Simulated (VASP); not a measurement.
# Mn (Fd-3m) in VASP: a series of runs

Runs on Mn. Level: r2SCAN. Tasks: single point.

Everything below comes from runs of VASP 6.6.1. Logs are shortened: lines on timing, memory, paths and dates and some standing lists are left out, and cuts for length are marked.

### Step 1. The cell of the first run

It takes space group Fd-3m (No. 227, cubic). The conventional cell has a = 4.761 Å, b = 4.761 Å, c = 4.761 Å, α = 90.00°, β = 90.00°, γ = 90.00°. Within 2.7 Å of Mn (site symmetry -43m) lie 4 Mn at 2.06 Å.

### Step 2. Single point, r2SCAN (volume scaled by 0.92)

POSCAR

```
Mn
1.0
    0.0000000000      2.3804347689      2.3804347689
    2.3804347689      0.0000000000      2.3804347689
    2.3804347689      2.3804347689      0.0000000000
Mn
2
Direct
    0.1250000000      0.1250000000      0.1250000000
    0.8750000000      0.8750000000      0.8750000000
```

INCAR.step1

```
SYSTEM = Mn
  PREC = Accurate
  ENCUT = 520
  ISMEAR = -1
  SIGMA = 0.1
  LREAL = .FALSE.
  LASPH = .TRUE.
  NELM = 80
  NBANDS = 20
  GGA = PE
  ALGO = Normal
  EDIFF = 1E-4
  LWAVE = .TRUE.
  LCHARG = .FALSE.
```

INCAR.step2

```
SYSTEM = Mn
  PREC = Accurate
  ENCUT = 520
  EDIFF = 1E-6
  ISMEAR = -1
  SIGMA = 0.1
  LREAL = .FALSE.
  LASPH = .TRUE.
  NELM = 80
  ALGO = Normal
  ISIF = 2
  LWAVE = .FALSE.
  LCHARG = .TRUE.
  METAGGA = R2SCAN
  LMIXTAU = .TRUE.
  LELF = .TRUE.
  LVHAR = .TRUE.
  NBANDS = 20
  ISTART = 1
```

KPOINTS

```
Automatic mesh
0
G
  13 13 13
  0 0 0
```

Potentials or basis: VASP PAW PBE potentials, release 64 (Mn_pv).

The run is started by

```sh
> cat potpaw_PBE.64/Mn_pv/POTCAR > POTCAR
> cp INCAR.step1 INCAR
> mpirun -np 1 vasp_std > vasp.out
> cp INCAR.step2 INCAR
> mpirun -np 1 vasp_std > vasp.out
```

OUTCAR:

```text
SYSTEM = Mn
   PREC = Accurate
   ENCUT = 520
   EDIFF = 1E-6
   ISMEAR = -1
   LREAL = .FALSE.
   LASPH = .TRUE.
   NELM = 80
   ISIF = 2
   METAGGA = R2SCAN
   ISTART = 1

 ion  position               nearest neighbor table
   1  0.125  0.125  0.125-   2 2.06   2 2.06   2 2.06   2 2.06
   2  0.875  0.875  0.875-   1 2.06   1 2.06   1 2.06   1 2.06

  LATTYP: Found a face centered cubic cell.
 ALAT       =     4.7608695378

  Lattice vectors:

 A1 = (   0.0000000000,   2.3804347689,   2.3804347689)
 A2 = (   2.3804347689,   0.0000000000,   2.3804347689)
 A3 = (   2.3804347689,   2.3804347689,   0.0000000000)

Analysis of symmetry for initial positions (statically):
=====================================================================
 Subroutine PRICEL returns:
 Original cell was already a primitive cell.

 Routine SETGRP: Setting up the symmetry group for a
 face centered cubic supercell.

 Subroutine GETGRP returns: Found 48 space group operations
 (whereof 12 operations were pure point group operations)
 out of a pool of 48 trial point group operations.

The static configuration has the point symmetry D_3d.
 The point group associated with its full space group is O_h .

Analysis of symmetry for dynamics (positions and initial velocities):
=====================================================================
 Subroutine PRICEL returns:
 Original cell was already a primitive cell.

 Routine SETGRP: Setting up the symmetry group for a
 face centered cubic supercell.

 Subroutine GETGRP returns: Found 48 space group operations
 (whereof 12 operations were pure point group operations)
 out of a pool of 48 trial point group operations.

The dynamic configuration has the point symmetry D_3d.
 The point group associated with its full space group is O_h .

 Subroutine INISYM returns: Found 48 space group operations
 (whereof 12 operations are pure point group operations),
 and found     1 'primitive' translations

----------------------------------------------------------------------------------------

                                     Primitive cell

  volume of cell :      26.9773

  direct lattice vectors                    reciprocal lattice vectors
     0.000000000  2.380434769  2.380434769    -0.210045663  0.210045663  0.210045663
     2.380434769  0.000000000  2.380434769     0.210045663 -0.210045663  0.210045663
     2.380434769  2.380434769  0.000000000     0.210045663  0.210045663 -0.210045663

  length of vectors
     3.366443135  3.366443135  3.366443135     0.363809761  0.363809761  0.363809761

  position of ions in fractional coordinates (direct lattice)
     0.125000000  0.125000000  0.125000000
     0.875000000  0.875000000  0.875000000

  ion indices of the primitive-cell ions
   primitive index   ion index
                 1           1
                 2           2

----------------------------------------------------------------------------------------

 KPOINTS: Automatic mesh

Automatic generation of k-mesh.
 Grid dimensions read from file:
 generate k-points for:   13   13   13

 Generating k-lattice:

  Cartesian coordinates                     Fractional coordinates (reciprocal lattice)
    -0.016157359  0.016157359  0.016157359     0.076923077  0.000000000  0.000000000
     0.016157359 -0.016157359  0.016157359     0.000000000  0.076923077  0.000000000
     0.016157359  0.016157359 -0.016157359     0.000000000  0.000000000  0.076923077

  Length of vectors
     0.027985366  0.027985366  0.027985366

  Shift w.r.t. Gamma in fractional coordinates (k-lattice)
     0.000000000  0.000000000  0.000000000

 Subroutine IBZKPT returns following result:
 ===========================================

 Found     84 irreducible k-points:

 Following reciprocal coordinates:
            Coordinates               Weight
  0.000000  0.000000  0.000000      1.000000
  0.076923  0.000000  0.000000      8.000000
  0.153846  0.000000  0.000000      8.000000
  0.230769  0.000000  0.000000      8.000000
  0.307692  0.000000  0.000000      8.000000
  0.384615  0.000000  0.000000      8.000000
[... 16 lines left out ...]
  0.384615  0.153846  0.000000     24.000000
  0.461538  0.153846  0.000000     24.000000
 [... further k-points ...]
   k-points           NKPTS =     84   k-points in BZ     NKDIM =     84   number of bands    NBANDS=     20
   number of dos      NEDOS =    301   number of ions     NIONS =      2
   total plane-waves  NPLWV =  21952
   dimension x,y,z NGX =    28 NGY =   28 NGZ =   28
   dimension x,y,z NGXF=    56 NGYF=   56 NGZF=   56
   ions per type =               2
   NGX,Y,Z   is equivalent  to a cutoff of  13.83, 13.83, 13.83 a.u.
   NGXF,Y,Z  is equivalent  to a cutoff of  27.65, 27.65, 27.65 a.u.
 SYSTEM =  Mn
   PREC   = accura    normal or accurate (medium, high low for compatibility)
   ISTART =      1    job   : 0-new  1-cont  2-samecut
   ICHARG =      0    charge: 1-file 2-atom 10-const
   ISPIN  =      1    spin polarized calculation?
   LNONCOLLINEAR =      F non collinear calculations
   LSORBIT =      F    spin-orbit coupling
   LASPH  =      T    aspherical Exc in radial PAW
   ENCUT  =  520.0 eV  38.22 Ry    6.18 a.u.   6.26  6.26  6.26*2*pi/ulx,y,z
   NELM   =     80;   NELMIN=  2; NELMDL=  0     # of ELM steps
   EDIFF  = 0.1E-05   stopping-criterion for ELM
   LREAL  =      F    real-space projection
   EDIFFG = 0.1E-04   stopping-criterion for IOM
   NSW    =      0    number of steps for IOM
   IBRION =     -1    ionic relax: 0-MD 1-quasi-New 2-CG
   NFREE  =      0    steps in history (QN), initial steepest desc. (CG)
   ISIF   =      2    stress and relaxation
   ISYM   =      2    0-nonsym 1-usesym 2-fastsym
   POTIM  = 0.5000    time-step for ionic-motion
   TEBEG  =    0.0;   TEEND  =   0.0 temperature during run
   PSTRESS=    0.0 pullay stress
   NELECT =      26.0000    total number of electrons
   NUPDOWN=      -1.0000    fix difference up-down
   EMIN   =  10.00;   EMAX   =-10.00  energy-range for DOS
   EFERMI =   0.00;   METHOD = LEGACY
   ISMEAR =    -1;   SIGMA  =   0.10  broadening in eV -4-tet -1-fermi 0-gaus
   EFERMI_NEDOS =   21; number of points for ismear=-14 and -15
   IALGO  =     38    algorithm
   IMIX   =      4    mixing-type and parameters
     AMIX     =   0.40;   BMIX     =  1.00
     AMIX_MAG =   1.60;   BMIX_MAG =  1.00
  volume/ion in A,a.u.               =      13.49        91.03
  Fermi-wavevector in a.u.,A,eV,Ry     =   1.617086  3.055849 35.578768  2.614966
  Thomas-Fermi vector in A             =   2.711567
   LORBIT       =      0    0 simple, 1 ext, 2 COOP (PROOUT), +10 PAW based schemes
   METAGGA = R2SCAN    functional components
   LHFCALC =     F    Hartree Fock is set to
   AEXX    =    0.0000 exact exchange contribution
   IVDW    =     0    specifies the selected vdW correction
   LEPSILON=     F    determine dielectric tensor
   LRPA    =     F    only Hartree local field effects (RPA)
 non-spin polarized calculation
  energy-cutoff  :      520.00
  volume of cell :       26.98
 maximum number of plane-waves:       742
 NGX is ok and might be reduce to    28
   NGX = 13   NGY = 13   NGZ = 13

 number of electron      25.9999999 magnetization

 Free energy of the ion-electron system (eV)
  ---------------------------------------------------
  ext. energy  EPLUGINS =         0.00000000
  ---------------------------------------------------
  free energy    TOTEN  =       -25.68252894 eV

  energy without entropy =      -25.63418761  energy(sigma->0) =      -25.65835828

 E-fermi :   7.3060     XC(G=0): -13.3407

 val. band max:        7.3021369907   @ k =  -0.3846   0.4615   0.0769
 cond. band min:       7.3131876769   @ k =   0.1538   0.0769   0.0000
 fundamental gap:      0.0110506862
 Fermi energy:         7.3060156646

 k-point     1 :       0.0000    0.0000    0.0000
  band No.  band energies     occupation
      1     -42.5465      2.00000
      2     -42.5465      2.00000
      3     -42.5464      2.00000
      4     -41.5181      2.00000
      5     -41.5181      2.00000
      6     -41.5181      2.00000
[... 12 lines left out ...]
     19      23.4829      0.00000
     20      23.4829      0.00000

 k-point     2 :       0.0769    0.0000    0.0000
  band No.  band energies     occupation
      1     -42.5543      2.00000
      2     -42.5543      2.00000
      3     -42.5466      2.00000
      4     -41.5197      2.00000
      5     -41.5102      2.00000
      6     -41.5101      2.00000
[... 12 lines left out ...]
     19      22.8752      0.00000
     20      22.8752      0.00000

 k-point     3 :       0.1538    0.0000    0.0000
  band No.  band energies     occupation
      1     -42.5754      2.00000
      2     -42.5754      2.00000
      3     -42.5472      2.00000
      4     -41.5236      2.00000
      5     -41.4886      2.00000
      6     -41.4886      2.00000
[... 12 lines left out ...]
     19      22.1205      0.00000
     20      22.1205      0.00000

 k-point     4 :       0.2308    0.0000    0.0000
  band No.  band energies     occupation
      1     -42.6039      2.00000
      2     -42.6038      2.00000
      3     -42.5487      2.00000
      4     -41.5285      2.00000
      5     -41.4597      2.00000
      6     -41.4596      2.00000
[... 12 lines left out ...]
     19      21.4622      0.00000
     20      21.4623      0.00000

 k-point     5 :       0.3077    0.0000    0.0000
  band No.  band energies     occupation
      1     -42.6326      2.00000
      2     -42.6325      2.00000
      3     -42.5512      2.00000
      4     -41.5326      2.00000
      5     -41.4305      2.00000
      6     -41.4304      2.00000
[... 12 lines left out ...]
     19      20.9219      0.00000
     20      20.9219      0.00000
[... 353 lines left out ...]
      6     -41.4251      2.00000
[... 12 lines left out ...]
     19      18.9825      0.00000
     20      20.7127      0.00000

 k-point    22 :       0.3077    0.1538    0.0000
  band No.  band energies     occupation
      1     -42.6752      2.00000
      2     -42.6665      2.00000
      3     -42.4442      2.00000
      4     -41.6352      2.00000
      5     -41.3967      2.00000
      6     -41.3918      2.00000
[... 12 lines left out ...]
     19      18.3496      0.00000
     20      19.8982      0.00000

 k-point    23 :       0.3846    0.1538    0.0000
  band No.  band energies     occupation
      1     -42.7111      2.00000
      2     -42.6877      2.00000
      3     -42.4272      2.00000
      4     -41.6541      2.00000
      5     -41.3750      2.00000
      6     -41.3592      2.00000
[... 12 lines left out ...]
     19      18.0190      0.00000
     20      18.8997      0.00000

 k-point    24 :       0.4615    0.1538    0.0000
  band No.  band energies     occupation
      1     -42.7405      2.00000
      2     -42.6981      2.00000
      3     -42.4171      2.00000
      4     -41.6652      2.00000
      5     -41.3642      2.00000
      6     -41.3328      2.00000
[... 12 lines left out ...]
     19      17.9926      0.00000
     20      18.0479      0.00000

 [... further k-points ...]
[... 5 lines left out ...]
  --------------------------------------------------------------------------------------
  -------------------------------------------------------------------------------------
  Total        2.9719266      2.9719266      2.9719266     -0.0000000     -0.0000000     -0.0000000
  in kB      176.5020760    176.5020760    176.5020760     -0.0000000     -0.0000000     -0.0000000
  external PRESSURE =     176.5020760 kB  Pullay stress =       0.0000000 kB

 VOLUME and BASIS-vectors are now :
 -----------------------------------------------------------------------------
  energy-cutoff  :      520.00
  volume of cell :       26.98
      direct lattice vectors                 reciprocal lattice vectors
     0.000000000  2.380434769  2.380434769    -0.210045663  0.210045663  0.210045663
     2.380434769  0.000000000  2.380434769     0.210045663 -0.210045663  0.210045663
     2.380434769  2.380434769  0.000000000     0.210045663  0.210045663 -0.210045663

 POSITION                                       TOTAL-FORCE (eV/Angst)
 -----------------------------------------------------------------------------------
      0.59511      0.59511      0.59511        -0.000000     -0.000000     -0.000000
      4.16576      4.16576      4.16576         0.000000      0.000000      0.000000
 -----------------------------------------------------------------------------------
    total drift:                                0.000000     -0.000000     -0.000000

  FREE ENERGIE OF THE ION-ELECTRON SYSTEM (eV)
  ---------------------------------------------------
  free  energy   TOTEN  =       -25.6825289448 eV

  energy  without entropy=      -25.6341876089  energy(sigma->0) =      -25.65835828
```

Wall time 7.6 min (1 thread of AMD EPYC 7R13, shared host); peak memory 0.15 GiB.

Results:

```yaml
Free_energy: -25.6825 eV
Pressure: 17.7 GPa
Band_gap_on_the_k_mesh: zero (band 13 reaches 7.81 eV, above the bottom of band 14 at 7.16 eV)
```

Caveat: the PAW data sets were made with another functional, which shifts forces and pressure a little; the run has no spin polarisation. Spin polarisation is off, so any magnetic state and its effect on volume and gap are missing.

(Part 1 of 2 ends here.)
